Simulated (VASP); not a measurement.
# PbS (Fm-3m) in VASP: notebook

PbS is run at these levels: PBEsol-based screened hybrid with 25 % exact exchange; tasks: single point.

Program: VASP 6.6.1. These are calculated values, not measurements. Logs are shortened: lines on timing, memory, paths and dates and some standing lists are left out, and cuts for length are marked.

**1. The cell of the first run**

The structure is cubic, space group Fm-3m (No. 225). The conventional cell has a = 5.810 Å, b = 5.810 Å, c = 5.810 Å, α = 90.00°, β = 90.00°, γ = 90.00°. Within 3.8 Å of Pb (site symmetry m-3m) lie 6 S at 2.91 Å. S (site symmetry m-3m) has 6 Pb at 2.91 Å within 3.8 Å.

**2. Single point, PBEsol-based screened hybrid with 25 % exact exchange**

Contents of POSCAR:

```
PbS
1.0
    0.0000000000      2.9052075019      2.9052075019
    2.9052075019      0.0000000000      2.9052075019
    2.9052075019      2.9052075019      0.0000000000
Pb S
1 1
Direct
    0.0000000000      0.0000000000      0.0000000000
    0.5000000000      0.5000000000      0.5000000000
```

Contents of INCAR.step1:

```
PREC = Accurate
ENCUT = 520
EDIFF = 1E-5
ISMEAR = -1
SIGMA = 0.05
LREAL = F
LASPH = T
NELM = 100
ALGO = Normal
ISIF = 2
LWAVE = T
GGA = PE
NBANDS = 17
```

Contents of INCAR.step2:

```
PREC = Accurate
ENCUT = 520
EDIFF = 1E-7
ISMEAR = -1
SIGMA = 0.05
LREAL = F
LASPH = T
NELM = 100
ALGO = Normal
ISIF = 2
LWAVE = F
LCHARG = T
GGA = PS
LHFCALC = T
AEXX = 0.25
HFSCREEN = 0.207
PRECFOCK = Normal
LELF = T
LVHAR = T
ISTART = 1
NBANDS = 17
```

Contents of KPOINTS:

```
regular mesh
0
Gamma
  4 4 4
```

Potentials or basis: VASP PAW PBE potentials, release 64 (Pb_d, S).

Run with:

```bash
> cat potpaw_PBE.64/Pb_d/POTCAR potpaw_PBE.64/S/POTCAR > POTCAR
> cp INCAR.step1 INCAR
> mpirun -np 1 vasp_std > vasp.out
> cp INCAR.step2 INCAR
> mpirun -np 1 vasp_std > vasp.out
```

OUTCAR:

```text
PREC = Accurate
   ENCUT = 520
   EDIFF = 1E-7
   ISMEAR = -1
   LREAL = F
   LASPH = T
   NELM = 100
   ISIF = 2
   GGA = PS
   LHFCALC = T
   AEXX = 0.25
   HFSCREEN = 0.207
   PRECFOCK = Normal
   ISTART = 1

 ion  position               nearest neighbor table
   1  0.000  0.000  0.000-   2 2.91   2 2.91   2 2.91   2 2.91   2 2.91   2 2.91
   2  0.500  0.500  0.500-   1 2.91   1 2.91   1 2.91   1 2.91   1 2.91   1 2.91

  LATTYP: Found a face centered cubic cell.
 ALAT       =     5.8104150038

  Lattice vectors:

 A1 = (   0.0000000000,   2.9052075019,   2.9052075019)
 A2 = (   2.9052075019,   0.0000000000,   2.9052075019)
 A3 = (   2.9052075019,   2.9052075019,   0.0000000000)

Analysis of symmetry for initial positions (statically):
=====================================================================
 Subroutine PRICEL returns:
 Original cell was already a primitive cell.

 Routine SETGRP: Setting up the symmetry group for a
 face centered cubic supercell.

 Subroutine GETGRP returns: Found 48 space group operations
 (whereof 48 operations were pure point group operations)
 out of a pool of 48 trial point group operations.

The static configuration has the point symmetry O_h .

Analysis of symmetry for dynamics (positions and initial velocities):
=====================================================================
 Subroutine PRICEL returns:
 Original cell was already a primitive cell.

 Routine SETGRP: Setting up the symmetry group for a
 face centered cubic supercell.

 Subroutine GETGRP returns: Found 48 space group operations
 (whereof 48 operations were pure point group operations)
 out of a pool of 48 trial point group operations.

The dynamic configuration has the point symmetry O_h .

 Subroutine INISYM returns: Found 48 space group operations
 (whereof 48 operations are pure point group operations),
 and found     1 'primitive' translations

----------------------------------------------------------------------------------------

                                     Primitive cell

[... 72 lines left out ...]
   NELM   =    100;   NELMIN=  2; NELMDL=  0     # of ELM steps
   EDIFF  = 0.1E-06   stopping-criterion for ELM
   LREAL  =      F    real-space projection
   EDIFFG = 0.1E-05   stopping-criterion for IOM
   NSW    =      0    number of steps for IOM
   IBRION =     -1    ionic relax: 0-MD 1-quasi-New 2-CG
   NFREE  =      0    steps in history (QN), initial steepest desc. (CG)
   ISIF   =      2    stress and relaxation
   ISYM   =      3    0-nonsym 1-usesym 2-fastsym
   POTIM  = 0.5000    time-step for ionic-motion
   TEBEG  =    0.0;   TEEND  =   0.0 temperature during run
   PSTRESS=    0.0 pullay stress
   NELECT =      20.0000    total number of electrons
   NUPDOWN=      -1.0000    fix difference up-down
   EMIN   =  10.00;   EMAX   =-10.00  energy-range for DOS
   EFERMI =   0.00;   METHOD = LEGACY
   ISMEAR =    -1;   SIGMA  =   0.05  broadening in eV -4-tet -1-fermi 0-gaus
   EFERMI_NEDOS =   21; number of points for ismear=-14 and -15
   IALGO  =     38    algorithm
   IMIX   =      1    mixing-type and parameters
     AMIX     =   0.40;   BMIX     =  1.00
     AMIX_MAG =   1.60;   BMIX_MAG =  1.00
  volume/ion in A,a.u.               =      24.52       165.47
  Fermi-wavevector in a.u.,A,eV,Ry     =   1.214034  2.294192 20.053350  1.473880
  Thomas-Fermi vector in A             =   2.349467
   LORBIT       =      0    0 simple, 1 ext, 2 COOP (PROOUT), +10 PAW based schemes
   GGA     = PS    functional components
   LHFCALC =     T    Hartree Fock is set to
   PRECFOCK=normal    Normal, Fast or Accurate (Low or Medium for compatibility)
   ENCUT4O =  -1.0   cutoff for four orbital integrals eV
   NKREDX  =     1    reduce k-point grid by
   NKREDY  =     1    reduce k-point grid by
   NKREDZ  =     1    reduce k-point grid by
   AEXX    =    0.2500 exact exchange contribution
   HFSCREEN=    0.2070 screening length (either q_TF or 0.3 A-1)
   HFSCREENC=   0.2070 screening length for correlation (either q_TF or 0.3 A-1)
   ENCUTFOCK=  -1.0 apply spherical cutoff to Coloumb kernel
   IVDW    =     0    specifies the selected vdW correction
   LEPSILON=     F    determine dielectric tensor
   LRPA    =     F    only Hartree local field effects (RPA)
 non-spin polarized calculation
  energy-cutoff  :      520.00
  volume of cell :       49.04
 maximum number of plane-waves:      1363
 NGX is ok and might be reduce to    32

 number of electron      20.0000001 magnetization

 Free energy of the ion-electron system (eV)
  ---------------------------------------------------
  ext. energy  EPLUGINS =         0.00000000
  ---------------------------------------------------
  free energy    TOTEN  =       -10.85530181 eV

  energy without entropy =      -10.85431280  energy(sigma->0) =      -10.85480731

 E-fermi :   6.6114     XC(G=0):  -8.4130

 val. band max:        6.4031942667   @ k =   0.5000   0.0000   0.0000
 cond. band min:       6.8196655555   @ k =   0.5000   0.0000   0.0000
 fundamental gap:      0.4164712888
 Fermi energy:         6.6114299107

 k-point     1 :       0.0000    0.0000    0.0000
  band No.  band energies     occupation
      1     -12.3584      2.00000
      2     -12.3584      2.00000
      3     -12.3548      2.00000
      4     -12.3548      2.00000
      5     -12.3548      2.00000
      6      -9.4950      2.00000
[... 137 lines left out ...]
      4     -12.3347      2.00000
      5     -12.2761      2.00000
      6      -7.3320      2.00000
[... 9 lines left out ...]
     16      19.5187      0.00000
     17      19.6093      0.00000

------------------------ aborting loop because EDIFF is reached ----------------------------------------

  FORCE on cell =-STRESS in cart. coord.  units (eV):
  Direction    XX          YY          ZZ          XY          YZ          ZX
  --------------------------------------------------------------------------------------
  -------------------------------------------------------------------------------------
  Total        0.9835183      0.9835183      0.9835183     -0.0000000     -0.0000000      0.0000000
  in kB       32.1315406     32.1315406     32.1315406     -0.0000000     -0.0000000      0.0000000
  external PRESSURE =      32.1315406 kB  Pullay stress =       0.0000000 kB

 VOLUME and BASIS-vectors are now :
 -----------------------------------------------------------------------------
  energy-cutoff  :      520.00
  volume of cell :       49.04
      direct lattice vectors                 reciprocal lattice vectors
     0.000000000  2.905207502  2.905207502    -0.172104746  0.172104746  0.172104746
     2.905207502  0.000000000  2.905207502     0.172104746 -0.172104746  0.172104746
     2.905207502  2.905207502  0.000000000     0.172104746  0.172104746 -0.172104746

 POSITION                                       TOTAL-FORCE (eV/Angst)
 -----------------------------------------------------------------------------------
      0.00000      0.00000      0.00000        -0.000000     -0.000000     -0.000000
      2.90521      2.90521      2.90521         0.000000      0.000000      0.000000
 -----------------------------------------------------------------------------------
    total drift:                                0.000000      0.000002      0.000001

  FREE ENERGIE OF THE ION-ELECTRON SYSTEM (eV)
  ---------------------------------------------------
  free  energy   TOTEN  =       -10.8553018107 eV

  energy  without entropy=      -10.8543128043  energy(sigma->0) =      -10.85480731
```

OUTCAR.step1:

```text
PREC = Accurate
   ENCUT = 520
   EDIFF = 1E-5
   ISMEAR = -1
   LREAL = F
[... 363 lines left out ...]
      0.00000      0.00000      0.00000        -0.000000     -0.000000     -0.000000
      2.90521      2.90521      2.90521         0.000000      0.000000      0.000000
 -----------------------------------------------------------------------------------
    total drift:                                0.000000     -0.000000     -0.000000

  FREE ENERGIE OF THE ION-ELECTRON SYSTEM (eV)
  ---------------------------------------------------
  free  energy   TOTEN  =        -8.6588963620 eV

  energy  without entropy=       -8.6521282632  energy(sigma->0) =       -8.65551231
```

It took 15 min on 1 thread of Intel Xeon Platinum 8259CL at 2.50GHz (Skylake/Cascade Lake), shared host; peak memory 0.28 GiB.

What came out:

* Free energy: -10.8553 eV
* Pressure: 3.2 GPa
* Band gap on the k mesh: 0.42 eV

Levels at points of the mesh, in eV from the valence-band top:
| k point | band 7 | band 8 | band 9 | band 10 | band 11 | band 12 | band 13 | band 14 |
| --- | --- | --- | --- | --- | --- | --- | --- | --- |
| (0.00, 0.00, 0.00) | -6.43 | -3.00 | -3.00 | -3.00 | 6.06 | 6.06 | 6.06 | 7.10 |
| (0.50, 0.00, 0.00) | -10.27 | -2.53 | -2.53 | 0.00 | 0.42 | 2.14 | 2.14 | 9.32 |
| (0.50, 0.50, 0.00) | -7.98 | -6.62 | -4.52 | -4.52 | 3.87 | 6.54 | 6.67 | 6.67 |

Caveat: the k points lie up to 0.47 Å⁻¹ apart; the PAW data sets were made with another functional, which shifts forces and pressure a little; spin-orbit coupling is left out, which moves the levels of the heavy elements. A k mesh can miss the band edges.

**3. Single point, PBEsol-based screened hybrid with 25 % exact exchange**

This run uses another cell than the first one, of 25.04 Å³/atom.

Contents of POSCAR:

```
PbS
1.0
    0.0000000000      2.9256673838      2.9256673838
    2.9256673838      0.0000000000      2.9256673838
    2.9256673838      2.9256673838      0.0000000000
Pb S
1 1
Direct
    0.0000000000      0.0000000000      0.0000000000
    0.5000000000      0.5000000000      0.5000000000
```

Contents of INCAR.step1:

```
SYSTEM = PbS
PREC = Accurate ; ENCUT = 520
EDIFF = 1E-5 ; ISMEAR = -1
SIGMA = 0.05 ; LREAL = .False.
LASPH = .True. ; NELM = 100
ALGO = Normal ; ISIF = 2
LWAVE = .True. ; NBANDS = 17
GGA = PE
```

Contents of INCAR.step2:

```
SYSTEM = PbS
PREC = Accurate ; ENCUT = 520
EDIFF = 1E-6 ; ISMEAR = -1
SIGMA = 0.05 ; LREAL = .False.
LASPH = .True. ; NELM = 100
ALGO = Normal ; ISIF = 2
LWAVE = .False. ; LCHARG = .True.
GGA = PS ; LHFCALC = .True.
AEXX = 0.25 ; HFSCREEN = 0.207
PRECFOCK = Normal ; LELF = .True.
LVHAR = .True. ; NBANDS = 17
ISTART = 1
```

Contents of KPOINTS:

```
regular mesh
0
Gamma
  4 4 4
  0 0 0
```

Potentials or basis: VASP PAW PBE potentials, release 64 (Pb_d, S).

Run with:

```bash
> cat potpaw_PBE.64/Pb_d/POTCAR potpaw_PBE.64/S/POTCAR > POTCAR
> cp INCAR.step1 INCAR
> mpirun -np 1 vasp_std > vasp.out
> cp INCAR.step2 INCAR
> mpirun -np 1 vasp_std > vasp.out
```

It took 12 min on 1 thread of Intel Xeon Platinum 8259CL at 2.50GHz (Skylake/Cascade Lake), shared host; peak memory 0.29 GiB.

Results (log left out):

| Item | Value |
| --- | --- |
| Free energy | -10.8718 eV |
| Pressure | 1.7 GPa |
| Band gap on the k mesh | 0.52 eV |

Levels at points of the mesh, in eV from the valence-band top:
```
           k point  band 7  band 8  band 9  band 10  band 11  band 12  band 13  band 14
(0.00, 0.00, 0.00)   -6.43   -2.84   -2.84    -2.84     6.03     6.03     6.03     7.19
(0.50, 0.00, 0.00)  -10.08   -2.39   -2.39     0.00     0.52     2.24     2.24     9.33
(0.50, 0.50, 0.00)   -7.90   -6.37   -4.32    -4.32     4.01     6.50     6.62     6.62
```

Caveat: the k points lie up to 0.46 Å⁻¹ apart; the PAW data sets were made with another functional, which shifts forces and pressure a little; spin-orbit coupling is left out, which moves the levels of the heavy elements.

**4. Single point, PBEsol-based screened hybrid with 25 % exact exchange**

This run uses another cell than the first one, of 25.56 Å³/atom.

Contents of POSCAR:

```
PbS
1.0
    0.0000000000      2.9458450378      2.9458450378
    2.9458450378      0.0000000000      2.9458450378
    2.9458450378      2.9458450378      0.0000000000
Pb S
1 1
Direct
    0.0000000000      0.0000000000      0.0000000000
    0.5000000000      0.5000000000      0.5000000000
```

Contents of INCAR.step1:

```
PREC     = Accurate       # precision mode
ENCUT    = 520            # plane-wave cutoff, eV
EDIFF    = 1E-5           # SCF threshold, eV
ISMEAR   = -1             # smearing method
SIGMA    = 0.05           # smearing width, eV
LREAL    = False          # projectors in reciprocal space
LASPH    = True           # aspherical terms in the spheres
NELM     = 100            # most SCF steps
ALGO     = Normal         # electronic algorithm
ISIF     = 2              # what is computed and relaxed
LWAVE    = True           # write WAVECAR
LCHARG   = False          # write CHGCAR
GGA      = PE             # functional
NBANDS   = 17             # bands
```

Contents of INCAR.step2:

```
PREC     = Accurate       # precision mode
ENCUT    = 520            # plane-wave cutoff, eV
EDIFF    = 1E-6           # SCF threshold, eV
ISMEAR   = -1             # smearing method
SIGMA    = 0.05           # smearing width, eV
LREAL    = False          # projectors in reciprocal space
LASPH    = True           # aspherical terms in the spheres
NELM     = 100            # most SCF steps
ALGO     = Normal         # electronic algorithm
ISIF     = 2              # what is computed and relaxed
LWAVE    = False          # write WAVECAR
LCHARG   = False          # write CHGCAR
GGA      = PS             # functional
LHFCALC  = True           # exact exchange
AEXX     = 0.25           # exact-exchange fraction
HFSCREEN = 0.207          # screening, 1/A
PRECFOCK = Normal       
ISTART   = 1            
NBANDS   = 17             # bands
```

Contents of KPOINTS:

```
Automatic mesh
0
Gamma
  4 4 4
```

Run with:

```bash
> cat potpaw_PBE.64/Pb_d/POTCAR potpaw_PBE.64/S/POTCAR > POTCAR
> cp INCAR.step1 INCAR
> mpirun -np 1 vasp_std > vasp.out
> cp INCAR.step2 INCAR
> mpirun -np 1 vasp_std > vasp.out
```

Wall time 13 min (1 thread of Intel Xeon Platinum 8259CL at 2.50GHz (Skylake/Cascade Lake), shared host); peak memory 0.28 GiB.

The run converged. Its results:

```
Free energy            : -10.8788 eV
Pressure               : 0.3 GPa
Band gap on the k mesh : 0.62 eV
```

Levels at points of the mesh, in eV from the valence-band top:
```
           k point  band 6  band 7  band 8  band 9  band 10  band 11  band 12  band 13  band 14  band 15
(0.00, 0.00, 0.00)  -15.39   -6.44   -2.69   -2.69    -2.69     6.01     6.01     6.01     7.28     7.28
(0.50, 0.00, 0.00)  -14.00   -9.89   -2.26   -2.26     0.00     0.62     2.33     2.33     9.34    11.02
(0.50, 0.50, 0.00)  -13.47   -7.83   -6.13   -4.13    -4.13     4.14     6.46     6.57     6.57    12.20
```

Caveat: the k points lie up to 0.46 Å⁻¹ apart; the PAW data sets were made with another functional, which shifts forces and pressure a little; spin-orbit coupling is left out, which moves the levels of the heavy elements.

**5. Single point, PBEsol-based screened hybrid with 25 % exact exchange**

This run uses another cell than the first one, of 26.09 Å³/atom.

Contents of POSCAR:

```
PbS
1.0
    0.0000000000      2.9657500000      2.9657500000
    2.9657500000      0.0000000000      2.9657500000
    2.9657500000      2.9657500000      0.0000000000
Pb S
1 1
Direct
    0.0000000000      0.0000000000      0.0000000000
    0.5000000000      0.5000000000      0.5000000000
```

Contents of INCAR.step1:

```
SYSTEM = PbS
PREC = Accurate
ENCUT = 520
EDIFF = 1E-5
ISMEAR = -1
SIGMA = 0.05
LREAL = .FALSE.
LASPH = .TRUE.
NELM = 80
ALGO = Normal
ISIF = 2
LWAVE = .TRUE.
LCHARG = .FALSE.
NBANDS = 17
GGA = PE
```

Contents of INCAR.step2:

```
SYSTEM = PbS
PREC = Accurate
ENCUT = 520
EDIFF = 1E-7
ISMEAR = -1
SIGMA = 0.05
LREAL = .FALSE.
LASPH = .TRUE.
NELM = 80
ALGO = Normal
ISIF = 2
LWAVE = .FALSE.
LCHARG = .FALSE.
GGA = PS
LHFCALC = .TRUE.
AEXX = 0.25
HFSCREEN = 0.207
PRECFOCK = Normal
NBANDS = 17
ISTART = 1
```

Contents of KPOINTS:

```
regular mesh
0
G
  4 4 4
  0 0 0
```

Run with:

```bash
> cat potpaw_PBE.64/Pb_d/POTCAR potpaw_PBE.64/S/POTCAR > POTCAR
> cp INCAR.step1 INCAR
> mpirun -np 1 vasp_std > vasp.out
> cp INCAR.step2 INCAR
> mpirun -np 1 vasp_std > vasp.out
```

Run time: 17 min. Hardware: 1 thread of Intel Xeon Platinum 8259CL at 2.50GHz (Skylake/Cascade Lake), shared host; peak memory 0.28 GiB.

Results (log left out):

| Property | Result |
| --- | --- |
| Free energy | -10.8774 eV |
| Pressure | -0.9 GPa |
| Band gap on the k mesh | 0.71 eV |

Levels at points of the mesh, in eV from the valence-band top:
```tsv
k point	band 6	band 7	band 8	band 9	band 10	band 11	band 12	band 13	band 14	band 15
(0.00, 0.00, 0.00)	-15.16	-6.45	-2.54	-2.54	-2.54	5.97	5.97	5.97	7.37	7.37
(0.50, 0.00, 0.00)	-13.82	-9.72	-2.13	-2.13	0.00	0.71	2.41	2.41	9.34	11.08
(0.50, 0.50, 0.00)	-13.33	-7.76	-5.90	-3.95	-3.95	4.27	6.42	6.52	6.52	12.21
```

Caveat: the k points lie up to 0.46 Å⁻¹ apart; the PAW data sets were made with another functional, which shifts forces and pressure a little; spin-orbit coupling is left out, which moves the levels of the heavy elements. A k mesh can miss the band edges.

**6. Single point, PBEsol-based screened hybrid with 25 % exact exchange**

This run uses another cell than the first one, of 26.61 Å³/atom.

Contents of POSCAR:

```
PbS
1.0
    0.0000000000      2.9853913009      2.9853913009
    2.9853913009      0.0000000000      2.9853913009
    2.9853913009      2.9853913009      0.0000000000
Pb S
1 1
Direct
    0.0000000000      0.0000000000      0.0000000000
    0.5000000000      0.5000000000      0.5000000000
```

Contents of INCAR.step1:

```
PREC = Accurate
ENCUT = 520
EDIFF = 1E-5
ISMEAR = -1
SIGMA = 0.05
LREAL = False
LASPH = True
NELM = 80
ALGO = Normal
ISIF = 2
LWAVE = True
NBANDS = 17
GGA = PE
```

Contents of INCAR.step2:

```
PREC = Accurate
ENCUT = 520
EDIFF = 1E-6
ISMEAR = -1
SIGMA = 0.05
LREAL = False
LASPH = True
NELM = 80
ALGO = Normal
ISIF = 2
LWAVE = False
LCHARG = True
GGA = PS
LHFCALC = True
AEXX = 0.25
HFSCREEN = 0.207
PRECFOCK = Normal
LELF = True
LVHAR = True
NBANDS = 17
ISTART = 1
```

Contents of KPOINTS:

```
Automatic mesh
0
Gamma
  4 4 4
```

Potentials or basis: VASP PAW PBE potentials, release 64 (Pb_d, S).

Run with:

```bash
> cat potpaw_PBE.64/Pb_d/POTCAR potpaw_PBE.64/S/POTCAR > POTCAR
> cp INCAR.step1 INCAR
> mpirun -np 1 vasp_std > vasp.out
> cp INCAR.step2 INCAR
> mpirun -np 1 vasp_std > vasp.out
```

Run time: 11 min. Hardware: 1 thread of Intel Xeon Platinum 8259CL at 2.50GHz (Skylake/Cascade Lake), shared host; peak memory 0.29 GiB.

Results (log left out):

| Item | Value |
| --- | --- |
| Free energy | -10.8682 eV |
| Pressure | -2.1 GPa |
| Band gap on the k mesh | 0.79 eV |

Levels at points of the mesh, in eV from the valence-band top:
```tsv
k point	band 6	band 7	band 8	band 9	band 10	band 11	band 12	band 13	band 14	band 15
(0.00, 0.00, 0.00)	-14.94	-6.46	-2.41	-2.41	-2.41	5.94	5.94	5.94	7.45	7.45
(0.50, 0.00, 0.00)	-13.65	-9.57	-2.01	-2.01	0.00	0.79	2.49	2.49	9.34	11.14
(0.50, 0.50, 0.00)	-13.20	-7.70	-5.69	-3.78	-3.78	4.38	6.38	6.47	6.47	12.22
```

Caveat: the k points lie up to 0.46 Å⁻¹ apart; the PAW data sets were made with another functional, which shifts forces and pressure a little; spin-orbit coupling is left out, which moves the levels of the heavy elements.

**7. Overview**

```tsv
cell	gap on the mesh (eV)	pressure (GPa)
a = 4.109 Å, angles 60.0°, 2 atoms	0.42	3.2
a = 4.138 Å, angles 60.0°, 2 atoms	0.52	1.7
a = 4.166 Å, angles 60.0°, 2 atoms	0.62	0.3
a = 4.194 Å, angles 60.0°, 2 atoms	0.71	-0.9
a = 4.222 Å, angles 60.0°, 2 atoms	0.79	-2.1
```

Alike in all rows: task single point; level PBEsol-based screened hybrid with 25 % exact exchange; potentials or basis VASP PAW PBE potentials, release 64 (Pb_d, S); no spin polarisation; k mesh 4 × 4 × 4; cutoff (eV) 520; smearing fermi-dirac 0.05 eV.

Caveats: all runs use coarse meshes; the PAW data sets were made with another functional, which shifts forces and pressure a little; spin-orbit coupling is left out, which moves the levels of the heavy elements.

Total energies depend on the potentials used, so only differences within one code and one set of settings carry meaning.
